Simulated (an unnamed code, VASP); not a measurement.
## Two plane-wave programs on B6As

File POSCAR:

```
B6As
1.0
    3.0684222178      1.7715543935      3.9649353976
   -3.0684222178      1.7715543935      3.9649353976
    0.0000000000     -3.5431087869      3.9649353976
B As
12 2
Direct
    0.0152897200      0.0152897200      0.3248784800
    0.0152897200      0.3248784800      0.0152897200
    0.8218557000      0.2724864900      0.8218557000
    0.8218557000      0.8218557000      0.2724864900
    0.2724864900      0.8218557000      0.8218557000
    0.7275135100      0.1781443000      0.1781443000
    0.1781443000      0.7275135100      0.1781443000
    0.1781443000      0.1781443000      0.7275135100
    0.9847102800      0.6751215200      0.9847102800
    0.9847102800      0.9847102800      0.6751215200
    0.6751215200      0.9847102800      0.9847102800
    0.3248784800      0.0152897200      0.0152897200
    0.6005523500      0.6005523500      0.6005523500
    0.3994476500      0.3994476500      0.3994476500
```

File INCAR.step1:

```
SYSTEM = B6As
ALGO = Normal
EDIFF = 1E-5
EDIFFG = -0.005
ENCUT = 550
GGA = PE
GGA_COMPAT = .FALSE.
IBRION = 2
ISIF = 3
ISMEAR = 0
LASPH = .TRUE.
LCHARG = .FALSE.
LREAL = .FALSE.
LWAVE = .TRUE.
NELM = 120
NELMIN = 4
NSW = 100
PREC = Accurate
SIGMA = 0.02
```

Contents of INCAR.step2:

```
SYSTEM = B6As
ALGO = Normal
EDIFF = 1E-7
EDIFFG = -0.01
ENCUT = 550
GGA_COMPAT = .FALSE.
IBRION = 2
ISIF = 3
ISMEAR = 0
ISTART = 1
LASPH = .TRUE.
LCHARG = .FALSE.
LMIXTAU = .TRUE.
LREAL = .FALSE.
LWAVE = .FALSE.
METAGGA = R2SCAN
NELM = 120
NELMIN = 4
NSW = 100
PREC = Accurate
SIGMA = 0.02
```

File KPOINTS:

```
k-points
0
G
  6 6 6
  0 0 0
```

Input for the unnamed code:

```yaml
crystal:
  lattice:
    - [3.0684222178, 1.7715543935, 3.9649353976]
    - [-3.0684222178, 1.7715543935, 3.9649353976]
    - [0.0, -3.5431087869, 3.9649353976]
  atoms:
    - { symbol: B, position: [0.01528972, 0.01528972, 0.32487848] }
    - { symbol: B, position: [0.01528972, 0.32487848, 0.01528972] }
    - { symbol: B, position: [0.8218557, 0.27248649, 0.8218557] }
    - { symbol: B, position: [0.8218557, 0.8218557, 0.27248649] }
    - { symbol: B, position: [0.27248649, 0.8218557, 0.8218557] }
    - { symbol: B, position: [0.72751351, 0.1781443, 0.1781443] }
    - { symbol: B, position: [0.1781443, 0.72751351, 0.1781443] }
    - { symbol: B, position: [0.1781443, 0.1781443, 0.72751351] }
    - { symbol: B, position: [0.98471028, 0.67512152, 0.98471028] }
    - { symbol: B, position: [0.98471028, 0.98471028, 0.67512152] }
    - { symbol: B, position: [0.67512152, 0.98471028, 0.98471028] }
    - { symbol: B, position: [0.32487848, 0.01528972, 0.01528972] }
    - { symbol: As, position: [0.60055235, 0.60055235, 0.60055235] }
    - { symbol: As, position: [0.39944765, 0.39944765, 0.39944765] }
basis:
  ecutwfc: 500
kpoints:
  mp_grid: { grid: [6, 6, 6] }
hamiltonian:
  xc: r2scan
scf:
  occupations: { method: gaussian, width: 0.02 }
output:
  forces: true
  stress: true
  eigenvalues: true
relax:
  adjacent_minimum: "off"
  f_tol: 0.01
  max_steps: 80
  cell: { stress_tol: 0.05 }
```

Alike in both runs: task relaxation of cell and atoms; functional r2SCAN; k mesh 6 × 6 × 6; occupations gaussian, width 0.02 eV; no spin polarisation.

|  | VASP | unnamed code |
| --- | --- | --- |
| version | VASP 6.6.1 | unnamed code |
| potentials or method | VASP PAW PBE potentials, release 64 (B, As) | scalar-relativistic, plane waves, PAW |
| plane-wave cutoff (eV) | 550 | 500 |
| valence electrons in the cell | 46 | 66 |

|  | VASP | unnamed code | unnamed code less VASP |
| --- | --- | --- | --- |
| gap on the k mesh at the Fermi level, each at its own relaxed structure (eV) | 2.88 | 2.88 | -0.001 |
| relaxed volume (Å³/atom) | 9.23 | 9.22 | -0.009 |
| relaxed length of the cell vector where the two differ most in proportion (Å) | 5.317 | 5.316 | -0.0010 |

VASP's potentials were made for PBE, not for r2SCAN. VASP's potentials hold 46 valence electrons a cell and the unnamed code's 66, so a difference there can come from the potentials and not from the codes.

Cost of the runs:

|  | unnamed code | VASP |
| --- | --- | --- |
| wall time | 85 s | not given |
| run on | 1 thread | 1 core |
| processor | Intel Xeon Platinum 8375C (Ice Lake) | Intel Xeon Platinum 8259CL (Skylake/Cascade Lake) |
| launch command | `dft run input.yaml --threads 1 --pin off --max-ram 2560MiB --backend cpu --events-out ev --progress --plain --runs-dir out` | `mpirun -np 1 vasp_std > vasp.out` |

Each time is that of a single run on a shared host, so it is rough. The unnamed code's time covers its whole relaxation, of 4 steps. The unnamed code was a development build.
